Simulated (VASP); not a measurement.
# Si16C (a cell with a defect) in VASP: further runs, part 2 of 2

VASP 6.6.1.

**3. Single point, PBE, collinear spin**

INCAR reads:

```
ALGO = Normal ; EDIFF = 1E-6
ENCUT = 520 ; GGA = PE
ISIF = 2 ; ISMEAR = -1
ISPIN = 2 ; LASPH = True
LCHARG = False ; LORBIT = 11
LREAL = Auto ; LWAVE = False
MAGMOM = 0 0 0 0 0 0 0 0 0 0 0 0 0 0 0 0 1 ; NBANDS = 52
NELM = 150 ; PREC = Accurate
SIGMA = 0.02
```

KPOINTS reads:

```
k-points
0
Gamma
  2 2 2
```

POSCAR reads:

```
Si16C
1.0
    0.0000000000      5.4300000000      5.4300000000
    5.4300000000      0.0000000000      5.4300000000
    5.4300000000      5.4300000000      0.0000000000
Si C
16 1
Direct
    0.0255893186     -0.1217403315      0.0273388582
    0.1529465930      0.0856721915      0.0891160221
   -0.0123941068      0.0299815838      0.4823941068
    0.0577255985      0.2285174954      0.5707642726
    0.0782688766      0.4784346225     -0.0840699816
    0.2150736648      0.3247605893      0.1749815838
   -0.0370810313      0.5704880295      0.5829926335
    0.2100460405      0.6398618785      0.5504511971
    0.5071178637      0.0232504604     -0.0383149171
    0.6027808471      0.2155064457      0.0390239411
    0.4393738490      0.0734806630      0.4430386740
    0.5795764273      0.1725414365      0.5816206262
    0.4753959484      0.5848802947      0.0535359116
    0.6860681400      0.6344475138      0.1523848987
    0.6323664825      0.5000276243      0.5094751381
    0.5565377532      0.7514732965      0.6804051565
    0.1671362799      0.6100828729      1.1738766114
```

Potentials or basis: VASP PAW PBE potentials, release 64 (Si, C).

Started as:

```bash
cat potpaw_PBE.64/Si/POTCAR potpaw_PBE.64/C/POTCAR > POTCAR
mpirun -np 1 vasp_std > vasp.out
```

OUTCAR:

```text
EDIFF = 1E-6
   ENCUT = 520
   GGA = PE
   ISIF = 2
   ISMEAR = -1
   ISPIN = 2
   LASPH = True
   LORBIT = 11
   LREAL = Auto
   NELM = 150
   PREC = Accurate

 ion  position               nearest neighbor table
   1  0.026  0.878  0.027-  17 1.83   2 2.55  10 2.96  13 3.08
   2  0.153  0.086  0.089-   9 2.26   5 2.49   3 2.52   6 2.54   1 2.55
   3  0.988  0.030  0.482-   4 2.30   2 2.52   8 2.52  12 2.57   6 2.87
   4  0.058  0.229  0.571-   3 2.30   7 2.39  11 2.40   6 2.49  15 3.00
   5  0.078  0.478  0.916-   6 2.23   8 2.32   2 2.49  14 2.63   7 2.77
   6  0.215  0.325  0.175-  17 2.03   5 2.23  10 2.43   4 2.49   2 2.54  11 2.68   9 2.83   3 2.87
                            13 3.02
   7  0.963  0.570  0.583-   8 2.09   4 2.39  16 2.57   5 2.77
   8  0.210  0.640  0.550-   7 2.09   5 2.32   3 2.52  15 2.76
   9  0.507  0.023  0.962-   2 2.26  10 2.34  12 2.41  14 2.55   6 2.83
  10  0.603  0.216  0.039-   9 2.34   6 2.43  13 2.54  11 2.55   1 2.96
  11  0.439  0.073  0.443-  16 2.27  12 2.38   4 2.40  10 2.55   6 2.68
  12  0.580  0.173  0.582-  11 2.38   9 2.41  15 2.49   3 2.57  16 3.01
  13  0.475  0.585  0.054-  17 2.01  14 2.34  16 2.36  10 2.54   6 3.02   1 3.08
  14  0.686  0.634  0.152-  15 2.28  13 2.34   9 2.55   5 2.63
  15  0.632  0.500  0.509-  14 2.28  12 2.49  16 2.54   8 2.76   4 3.00
  16  0.557  0.751  0.680-  11 2.27  13 2.36  15 2.54   7 2.57  12 3.01
  17  0.167  0.610  0.174-   1 1.83  13 2.01   6 2.03

  LATTYP: Found a face centered cubic cell.
 ALAT       =    10.8600000000

  Lattice vectors:

 A1 = (   0.0000000000,   5.4300000000,   5.4300000000)
 A2 = (   5.4300000000,   0.0000000000,   5.4300000000)
 A3 = (   5.4300000000,   5.4300000000,   0.0000000000)

Analysis of symmetry for initial positions (statically):
=====================================================================
 Subroutine PRICEL returns:
 Original cell was already a primitive cell.

[... 214 lines left out ...]
      6      -2.8648      1.00000
[... 381 lines left out ...]
     45       9.6439      0.00000
     46       9.8616      0.00000
 Fermi energy:         6.2027854059

 spin component 2

 k-point     1 :       0.0000    0.0000    0.0000
  band No.  band energies     occupation
      1      -6.8784      1.00000
      2      -5.1170      1.00000
      3      -4.1748      1.00000
      4      -3.9473      1.00000
      5      -3.7529      1.00000
      6      -2.8648      1.00000
[... 381 lines left out ...]
     45       9.6439      0.00000
     46       9.8616      0.00000
 [bands above 46 left out]

------------------------ aborting loop because EDIFF is reached ----------------------------------------

  FORCE on cell =-STRESS in cart. coord.  units (eV):
  Direction    XX          YY          ZZ          XY          YZ          ZX
  --------------------------------------------------------------------------------------
  -------------------------------------------------------------------------------------
  Total       -7.3287060      0.2642520      0.2389822      4.2686198      1.8350046      4.3753041
  in kB      -36.6697879      1.3222066      1.1957673     21.3583930      9.1815975     21.8921967
  external PRESSURE =     -11.3839380 kB  Pullay stress =       0.0000000 kB

 VOLUME and BASIS-vectors are now :
 -----------------------------------------------------------------------------
  energy-cutoff  :      520.00
  volume of cell :      320.21
      direct lattice vectors                 reciprocal lattice vectors
     0.000000000  5.430000000  5.430000000    -0.092081031  0.092081031  0.092081031
     5.430000000  0.000000000  5.430000000     0.092081031 -0.092081031  0.092081031
     5.430000000  5.430000000  0.000000000     0.092081031  0.092081031 -0.092081031

 POSITION                                       TOTAL-FORCE (eV/Angst)
 -----------------------------------------------------------------------------------
      4.91740      0.28740      4.90790         0.385827     -0.178125      0.473267
      0.94910      1.31440      1.29570         0.323175     -1.182346     -1.311027
      2.78220      7.98210      5.52550        -0.951364     -0.518244     -0.811959
      4.34010      3.41270      1.55430         0.196198      0.461506     -0.132958
      7.57140      5.39850      3.02290         0.642006     -1.591351     -1.473768
      2.71360      2.11800      2.93130         2.096087      0.635069      1.393947
[... 9 lines left out ...]
      7.77510      6.71660      7.10250        -1.643107      1.225330     -0.060887
      4.25690      1.85170      4.22030        -0.475671      1.053015      0.070197
 -----------------------------------------------------------------------------------
    total drift:                                0.003621     -0.000880      0.004260

  FREE ENERGIE OF THE ION-ELECTRON SYSTEM (eV)
  ---------------------------------------------------
  free  energy   TOTEN  =       -85.3213960899 eV

  energy  without entropy=      -85.3173402054  energy(sigma->0) =      -85.31936815

 total charge

# of ion       s       p       d       tot
------------------------------------------
    1        0.839   0.734   0.000   1.573
    2        0.784   0.854   0.000   1.638
    3        0.789   0.801   0.000   1.591
    4        0.775   0.854   0.000   1.629
    5        0.785   0.874   0.000   1.659
    6        0.775   0.854   0.000   1.629
[... 9 lines left out ...]
   16        0.778   0.843   0.000   1.620
   17        0.901   1.425   0.000   2.327
--------------------------------------------------
tot         13.514  14.794   0.000  28.308

 magnetization (x)

# of ion       s       p       d       tot
------------------------------------------
    1        0.000   0.000   0.000   0.000
    2        0.000   0.000   0.000   0.000
    3        0.000   0.000   0.000   0.000
    4        0.000   0.000   0.000   0.000
    5        0.000   0.000   0.000   0.000
    6        0.000  -0.000   0.000  -0.000
[... 9 lines left out ...]
   16        0.000  -0.000   0.000  -0.000
   17       -0.000  -0.000   0.000  -0.000
--------------------------------------------------
tot         -0.000  -0.000   0.000  -0.000
```

Run time: 13 min. Hardware: 1 thread of Intel Xeon 6975P-C (Granite Rapids), shared host; peak memory 0.7 GiB.

What came out:

```
Free energy                                           : -85.3214 eV
Pressure                                              : -1.1 GPa
Largest force                                         : 4.079 eV/Å
Band gap on the k mesh                                : zero (filled and empty bands overlap)
Net moment                                            : 0.00 μB per cell
Valence electrons inside the program's atomic spheres : Si 1.57, 1.64, 1.59, 1.63, 1.66, 1.68, 1.65, 1.61, 1.60, 1.62 (each value once); C 2.33
```

Forces on the atoms (eV/Å):
```
Si   0.386 -0.178  0.473
Si   0.323 -1.182 -1.311
Si  -0.951 -0.518 -0.812
Si   0.196  0.462 -0.133
Si   0.642 -1.591 -1.474
Si   2.096  0.635  1.394
Si  -0.729 -2.460 -2.495
Si   0.859  1.814  3.551
Si  -1.108  1.003  0.022
Si   0.337  0.950 -0.097
Si   0.483 -0.477  0.964
Si   0.032  1.125  0.791
Si  -0.152 -0.884 -1.454
Si  -1.008 -0.843  1.634
Si   0.712 -0.132 -1.063
Si  -1.643  1.225 -0.061
C   -0.476  1.053  0.070
```

Stress tensor (GPa, compression positive):
```
-3.67  2.14  2.19
 2.14  0.13  0.92
 2.19  0.92  0.12
```

Caveat: the k points lie up to 0.50 Å⁻¹ apart; the atoms stand as in a frame of molecular dynamics.
